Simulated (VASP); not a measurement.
# WS2 (C2/c) in VASP: single point with PBEsol

Aim: the single point of WS2 with PBEsol.

Program: VASP 6.6.1. These are calculated values, not measurements. Logs are shortened: lines on timing, memory, paths and dates and some standing lists are left out, and cuts for length are marked.

**1. The cell of the first run**

Symmetry: C2/c, No. 15, monoclinic system. The conventional cell has a = 3.150 Å, b = 5.449 Å, c = 12.710 Å, α = 90.00°, β = 95.34°, γ = 90.00°. W (site symmetry 2) has 6 S at 2.40 Å and 6 W at 3.15 Å within 3.2 Å. Within 3.2 Å of S (site symmetry 1) lie 3 W at 2.40 Å and 7 S at 3.13 to 3.15 Å.

**2. Single point, PBEsol**

Input file INCAR:

```
SYSTEM = WS2
  PREC = Accurate
  ENCUT = 500
  EDIFF = 1E-6
  ISMEAR = -4
  SIGMA = 0.05
  LREAL = .FALSE.
  LASPH = .TRUE.
  NELM = 120
  ALGO = Normal
  ISIF = 2
  LWAVE = .FALSE.
  LCHARG = .FALSE.
  GGA = PS
  NBANDS = 35
  GGA_COMPAT = .FALSE.
```

Input file KPOINTS:

```
regular mesh
0
G
  12 12 2
  0 0 0
```

Input file POSCAR:

```
WS2
1.0
    3.1462408358      0.0000000000     -0.1467721350
   -1.5731204179      2.7247244902      0.0733860675
   -0.5922989416      0.0000000000     12.6966546967
W S
2 4
Direct
    0.3127404447      0.6254808894      0.2500000000
    0.6872595553      0.3745191106      0.7500000000
    0.3080704924      0.7078154879      0.6263026869
    0.6002550046      0.2921845121      0.1263026869
    0.3997449954      0.7078154879      0.8736973131
    0.6919295076      0.2921845121      0.3736973131
```

Potentials or basis: VASP PAW PBE potentials, release 64 (W_sv, S).

Started as:

```bash
$ cat potpaw_PBE.64/W_sv/POTCAR potpaw_PBE.64/S/POTCAR > POTCAR
$ mpirun -np 1 vasp_std > vasp.out
```

OUTCAR:

```text
SYSTEM = WS2
   PREC = Accurate
   ENCUT = 500
   EDIFF = 1E-6
   ISMEAR = -4
   LREAL = .FALSE.
   LASPH = .TRUE.
   NELM = 120
   ISIF = 2
   GGA = PS

 ion  position               nearest neighbor table
   1  0.313  0.625  0.250-   4 2.40   6 2.40   6 2.40   4 2.40   6 2.40   4 2.40
   2  0.687  0.375  0.750-   5 2.40   3 2.40   3 2.40   5 2.40   3 2.40   5 2.40
   3  0.308  0.708  0.626-   2 2.40   2 2.40   2 2.40
   4  0.600  0.292  0.126-   1 2.40   1 2.40   1 2.40
   5  0.400  0.708  0.874-   2 2.40   2 2.40   2 2.40
   6  0.692  0.292  0.374-   1 2.40   1 2.40   1 2.40

  LATTYP: Found a base centered monoclinic cell.
 ALAT       =     3.1496624353
 B/A-ratio  =     1.7301692141
 C/A-ratio  =     4.0354999376
 COS(beta)  =    -0.0930973993

  Lattice vectors:

 A1 = (   1.5731204179,  -2.7247244902,  -0.0733860675)
 A2 = (   1.5731204179,   2.7247244902,  -0.0733860675)
 A3 = (  -0.5922989416,   0.0000000000,  12.6966546967)

Analysis of symmetry for initial positions (statically):
=====================================================================
 Subroutine PRICEL returns:
 Original cell was already a primitive cell.

 Routine SETGRP: Setting up the symmetry group for a
 base centered monoclinic supercell.

 Subroutine GETGRP returns: Found  4 space group operations
 (whereof  2 operations were pure point group operations)
 out of a pool of  4 trial point group operations.

The static configuration has the point symmetry S_2 .
 The point group associated with its full space group is C_2h.

Analysis of symmetry for dynamics (positions and initial velocities):
=====================================================================
 Subroutine PRICEL returns:
 Original cell was already a primitive cell.

 Routine SETGRP: Setting up the symmetry group for a
 base centered monoclinic supercell.

 Subroutine GETGRP returns: Found  4 space group operations
 (whereof  2 operations were pure point group operations)
 out of a pool of  4 trial point group operations.

The dynamic configuration has the point symmetry S_2 .
 The point group associated with its full space group is C_2h.

 Subroutine INISYM returns: Found  4 space group operations
 (whereof  2 operations are pure point group operations),
 and found     1 'primitive' translations

----------------------------------------------------------------------------------------

                                     Primitive cell

  volume of cell :     108.6070

  direct lattice vectors                    reciprocal lattice vectors
     3.146240836  0.000000000 -0.146772135     0.318532821  0.183504792  0.014859556
    -1.573120418  2.724724490  0.073386067     0.000000000  0.367009583  0.000000000
    -0.592298942  0.000000000 12.696654697     0.003682209  0.000000000  0.078932679

  length of vectors
     3.149662435  3.147096584 12.710462561     0.367910278  0.367009583  0.079018520

  position of ions in fractional coordinates (direct lattice)
     0.312740445  0.625480889  0.250000000
     0.687259555  0.374519111  0.750000000
     0.308070492  0.707815488  0.626302687
     0.600255005  0.292184512  0.126302687
     0.399744995  0.707815488  0.873697313
     0.691929508  0.292184512  0.373697313

  ion indices of the primitive-cell ions
   primitive index   ion index
                 1           1
                 2           2
                 3           3
                 4           4
                 5           5
                 6           6

----------------------------------------------------------------------------------------

 KPOINTS: regular mesh

Automatic generation of k-mesh.
 Grid dimensions read from file:
 generate k-points for:   12   12    2

 Generating k-lattice:

  Cartesian coordinates                     Fractional coordinates (reciprocal lattice)
     0.026544402  0.015292066  0.001238296     0.083333333  0.000000000  0.000000000
     0.000000000  0.030584132  0.000000000     0.000000000  0.083333333  0.000000000
     0.001841105  0.000000000  0.039466339     0.000000000 -0.000000000  0.500000000

  Length of vectors
     0.030659190  0.030584132  0.039509260

  Shift w.r.t. Gamma in fractional coordinates (k-lattice)
     0.000000000  0.000000000  0.000000000

 TETIRR: Found    732 inequivalent tetrahedra from     1728

 Subroutine IBZKPT returns following result:
 ===========================================

 Found     86 irreducible k-points:

 Following reciprocal coordinates:
            Coordinates               Weight
  0.000000  0.000000  0.000000      1.000000
  0.083333  0.000000  0.000000      4.000000
  0.166667 -0.000000  0.000000      4.000000
  0.250000 -0.000000  0.000000      4.000000
  0.333333  0.000000  0.000000      4.000000
  0.416667 -0.000000  0.000000      4.000000
[... 16 lines left out ...]
  0.333333  0.166667  0.000000      4.000000
  0.416667  0.166667  0.000000      4.000000
 [... further k-points ...]
   k-points           NKPTS =     86   k-points in BZ     NKDIM =     86   number of bands    NBANDS=     35
   number of dos      NEDOS =    301   number of ions     NIONS =      6
   total plane-waves  NPLWV =  55296
   dimension x,y,z NGX =    24 NGY =   24 NGZ =   96
   dimension x,y,z NGXF=    48 NGYF=   48 NGZF=  192
   ions per type =               2   4
   NGX,Y,Z   is equivalent  to a cutoff of  12.67, 12.68, 12.56 a.u.
   NGXF,Y,Z  is equivalent  to a cutoff of  25.34, 25.36, 25.11 a.u.
 SYSTEM =  WS2
   PREC   = accura    normal or accurate (medium, high low for compatibility)
   ISTART =      0    job   : 0-new  1-cont  2-samecut
   ICHARG =      2    charge: 1-file 2-atom 10-const
   ISPIN  =      1    spin polarized calculation?
   LNONCOLLINEAR =      F non collinear calculations
   LSORBIT =      F    spin-orbit coupling
   LASPH  =      T    aspherical Exc in radial PAW
   ENCUT  =  500.0 eV  36.75 Ry    6.06 a.u.   5.74  5.74 23.17*2*pi/ulx,y,z
   NELM   =    120;   NELMIN=  2; NELMDL= -5     # of ELM steps
   EDIFF  = 0.1E-05   stopping-criterion for ELM
   LREAL  =      F    real-space projection
   EDIFFG = 0.1E-04   stopping-criterion for IOM
   NSW    =      0    number of steps for IOM
   IBRION =     -1    ionic relax: 0-MD 1-quasi-New 2-CG
   NFREE  =      0    steps in history (QN), initial steepest desc. (CG)
   ISIF   =      2    stress and relaxation
   ISYM   =      2    0-nonsym 1-usesym 2-fastsym
   POTIM  = 0.5000    time-step for ionic-motion
   TEBEG  =    0.0;   TEEND  =   0.0 temperature during run
   PSTRESS=    0.0 pullay stress
   NELECT =      52.0000    total number of electrons
   NUPDOWN=      -1.0000    fix difference up-down
   EMIN   =  10.00;   EMAX   =-10.00  energy-range for DOS
   EFERMI =   0.00;   METHOD = LEGACY
   ISMEAR =    -4;   SIGMA  =   0.05  broadening in eV -4-tet -1-fermi 0-gaus
   EFERMI_NEDOS =   21; number of points for ismear=-14 and -15
   IALGO  =     38    algorithm
   IMIX   =      4    mixing-type and parameters
     AMIX     =   0.40;   BMIX     =  1.00
     AMIX_MAG =   1.60;   BMIX_MAG =  1.00
  volume/ion in A,a.u.               =      18.10       122.15
  Fermi-wavevector in a.u.,A,eV,Ry     =   1.280727  2.420224 22.317129  1.640263
  Thomas-Fermi vector in A             =   2.413138
   LORBIT       =      0    0 simple, 1 ext, 2 COOP (PROOUT), +10 PAW based schemes
   GGA     = PS    functional components
   LHFCALC =     F    Hartree Fock is set to
   AEXX    =    0.0000 exact exchange contribution
   IVDW    =     0    specifies the selected vdW correction
   LEPSILON=     F    determine dielectric tensor
   LRPA    =     F    only Hartree local field effects (RPA)
 non-spin polarized calculation
 Fermi weights with tetrahedron method witout Bloechl corrections
  energy-cutoff  :      500.00
  volume of cell :      108.61
 maximum number of plane-waves:      2774
   NGX = 11   NGY = 11   NGZ = 47

 number of electron      51.9999992 magnetization

 Free energy of the ion-electron system (eV)
  ---------------------------------------------------
  ext. energy  EPLUGINS =         0.00000000
  ---------------------------------------------------
  free energy    TOTEN  =       -50.52925786 eV

  energy without entropy =      -50.52925786  energy(sigma->0) =      -50.52925786

 E-fermi :   7.2172     XC(G=0): -10.9528

 val. band max:        7.0353169885   @ k =   0.0000   0.0000   0.0000
 cond. band min:       8.1325297847   @ k =   0.1667   0.1667   0.0000
 fundamental gap:      1.0972127962
 Fermi energy:         7.2172419990

 k-point     1 :       0.0000    0.0000    0.0000
  band No.  band energies     occupation
      1     -67.4251      2.00000
      2     -67.4251      2.00000
      3     -31.7035      2.00000
      4     -31.7034      2.00000
      5     -31.5115      2.00000
      6     -31.5115      2.00000
[... 27 lines left out ...]
     34       9.7160      0.00000
     35      11.8400      0.00000

 k-point     2 :       0.0833    0.0000    0.0000
  band No.  band energies     occupation
      1     -67.4238      2.00000
      2     -67.4237      2.00000
      3     -31.6988      2.00000
      4     -31.6988      2.00000
      5     -31.5370      2.00000
      6     -31.5370      2.00000
[... 27 lines left out ...]
     34       9.7155      0.00000
     35      12.3968      0.00000

 k-point     3 :       0.1667   -0.0000    0.0000
  band No.  band energies     occupation
      1     -67.4201      2.00000
      2     -67.4201      2.00000
      3     -31.6859      2.00000
      4     -31.6859      2.00000
      5     -31.6074      2.00000
      6     -31.6074      2.00000
[... 27 lines left out ...]
     34      10.2371      0.00000
     35      13.4523      0.00000
[... 723 lines left out ...]
 k-point    23 :       0.3333    0.1667    0.0000
  band No.  band energies     occupation
      1     -67.4053      2.00000
      2     -67.4053      2.00000
      3     -31.8405      2.00000
      4     -31.8405      2.00000
      5     -31.6479      2.00000
      6     -31.6479      2.00000
[... 27 lines left out ...]
     34      11.6952      0.00000
     35      12.6310      0.00000

 k-point    24 :       0.4167    0.1667    0.0000
  band No.  band energies     occupation
      1     -67.4041      2.00000
      2     -67.4041      2.00000
      3     -31.8566      2.00000
      4     -31.8566      2.00000
      5     -31.6580      2.00000
      6     -31.6580      2.00000
[... 27 lines left out ...]
     34      11.6028      0.00000
     35      12.2325      0.00000

 [... further k-points ...]
[... 5 lines left out ...]
  --------------------------------------------------------------------------------------
  -------------------------------------------------------------------------------------
  Total       -0.0028811      0.1968867      0.5040572      0.0000000      0.0000000      0.3909172
  in kB       -0.0425015      2.9044863      7.4358855      0.0000000      0.0000000      5.7668362
  external PRESSURE =       3.4326234 kB  Pullay stress =       0.0000000 kB

 VOLUME and BASIS-vectors are now :
 -----------------------------------------------------------------------------
  energy-cutoff  :      500.00
  volume of cell :      108.61
      direct lattice vectors                 reciprocal lattice vectors
     3.146240836  0.000000000 -0.146772135     0.318532821  0.183504792  0.014859556
    -1.573120418  2.724724490  0.073386067     0.000000000  0.367009583  0.000000000
    -0.592298942  0.000000000 12.696654697     0.003682209  0.000000000  0.078932679

 POSITION                                       TOTAL-FORCE (eV/Angst)
 -----------------------------------------------------------------------------------
     -0.14807      1.70426      3.17416         0.000000     -0.000307     -0.000000
      1.12890      1.02046      9.44910        -0.000000      0.000307     -0.000000
     -0.51517      1.92860      7.95868        -0.001103     -0.000102     -0.019339
      1.35410      0.79612      1.53696        -0.001103      0.000102     -0.019339
     -0.37327      1.92860     11.08631         0.001103     -0.000102      0.019339
      1.49599      0.79612      4.66459         0.001103      0.000102      0.019339
 -----------------------------------------------------------------------------------
    total drift:                                0.000000     -0.000000      0.000000

  FREE ENERGIE OF THE ION-ELECTRON SYSTEM (eV)
  ---------------------------------------------------
  free  energy   TOTEN  =       -50.5292578644 eV

  energy  without entropy=      -50.5292578644  energy(sigma->0) =      -50.52925786
```

Run time: 6.4 min. Hardware: 1 thread of Oxide Virtual Turin-like, shared host; peak memory 0.35 GiB.

Results:

| Item | Value |
| --- | --- |
| Free energy | -50.5293 eV |
| Pressure | 0.3 GPa |
| Largest force | 0.019 eV/Å |
| Band gap on the k mesh | 1.10 eV (least direct gap 1.86 eV) |

Forces in eV/Å, atoms in the order of the input:
```
W    0.000  0.000  0.000
W    0.000  0.000  0.000
S   -0.001  0.000 -0.019
S   -0.001  0.000 -0.019
S    0.001  0.000  0.019
S    0.001  0.000  0.019
```

Levels at points of the mesh, in eV from the valence-band top:
```tsv
k point	band 24	band 25	band 26	band 27	band 28	band 29
(0.00, 0.00, 0.00)	-1.64	-1.16	0.00	2.39	2.40	2.41
(0.50, 0.00, 0.00)	-1.70	-1.52	-1.48	2.43	2.45	2.68
(0.00, 0.50, 0.00)	-1.74	-1.65	-1.45	2.44	2.45	2.77
(0.00, 0.00, 0.50)	-2.13	-0.34	-0.34	2.38	2.38	2.45
(0.50, 0.00, 0.50)	-1.74	-1.67	-1.40	2.44	2.44	2.78
(0.00, 0.50, 0.50)	-1.78	-1.51	-1.51	2.44	2.44	2.87
```

Caveat: the PAW data sets were made with another functional, which shifts forces and pressure a little; spin-orbit coupling is left out, which moves the levels of the heavy elements; this functional lacks dispersion, which binds layers or chains, so the pressure and a relaxed spacing across them are unreliable. A k mesh can miss the band edges.
